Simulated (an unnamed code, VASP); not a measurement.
**CsMgF3 in VASP and in the unnamed code**

The input INCAR:

```
SYSTEM = CsMgF3
PREC = Accurate
ENCUT = 600
EDIFF = 1E-6
ISMEAR = 0
SIGMA = 0.1
LREAL = .FALSE.
LASPH = .TRUE.
NELM = 120
ALGO = Normal
ISIF = 2
LWAVE = .FALSE.
LCHARG = .TRUE.
LELF = .TRUE.
LVHAR = .TRUE.
NBANDS = 24
GGA_COMPAT = .FALSE.
```

Contents of KPOINTS:

```
Automatic mesh
0
G
  4 4 4
  0 0 0
```

Contents of POSCAR:

```
CsMgF3
1.0
    4.2523070000      0.0000000000      0.0000000000
    0.0000000000      4.2523070000      0.0000000000
    0.0000000000      0.0000000000      4.2523070000
Cs Mg F
1 1 3
Direct
    0.0000000000      0.0000000000      0.0000000000
    0.5000000000      0.5000000000      0.5000000000
    0.0000000000      0.5000000000      0.5000000000
    0.5000000000      0.0000000000      0.5000000000
    0.5000000000      0.5000000000      0.0000000000
```

Input for the unnamed code:

```yaml
crystal:
  lattice:
    - [4.252307, 0.0, 0.0]
    - [0.0, 4.252307, 0.0]
    - [0.0, 0.0, 4.252307]
  atoms:
    - { symbol: Cs, position: [0.0, 0.0, 0.0] }
    - { symbol: Mg, position: [0.5, 0.5, 0.5] }
    - { symbol: F, position: [0.0, 0.5, 0.5] }
    - { symbol: F, position: [0.5, 0.0, 0.5] }
    - { symbol: F, position: [0.5, 0.5, 0.0] }
basis:
  ecutwfc: 420
kpoints:
  mp_grid: { grid: [4, 4, 4] }
hamiltonian:
  xc: lda
scf:
  occupations: { method: gaussian, width: 0.1 }
output:
  forces: true
  stress: true
  eigenvalues: true
```

Alike in both runs: task single point; functional LDA; k mesh 4 × 4 × 4; occupations gaussian, width 0.1 eV; no spin polarisation.

|  | VASP | unnamed code |
| --- | --- | --- |
| version | VASP 6.6.1 | unnamed code |
| potentials or method | VASP PAW LDA potentials, release 64 (Cs_sv, Mg, F) | scalar-relativistic, plane waves, PAW |
| plane-wave cutoff (eV) | 600 | 420 |
| valence electrons in the cell | 32 | 40 |

The unnamed code gave:

```
gap on the k mesh at the Fermi level (eV) : 6.38
least direct gap on the mesh (eV)         : 6.38
pressure (GPa)                            : -6.8
```

Question: Estimate VASP's values.

Answer: gap on the k mesh at the Fermi level (eV): 6.35; least direct gap on the mesh (eV): 6.35; pressure (GPa): -7.4.

LDA's correlation is that of Perdew and Zunger in VASP and of Perdew and Wang (1992) in the unnamed code. VASP's potentials hold 32 valence electrons a cell and the unnamed code's 40, so a difference there can come from the potentials and not from the codes.

Spin-orbit coupling is off throughout.
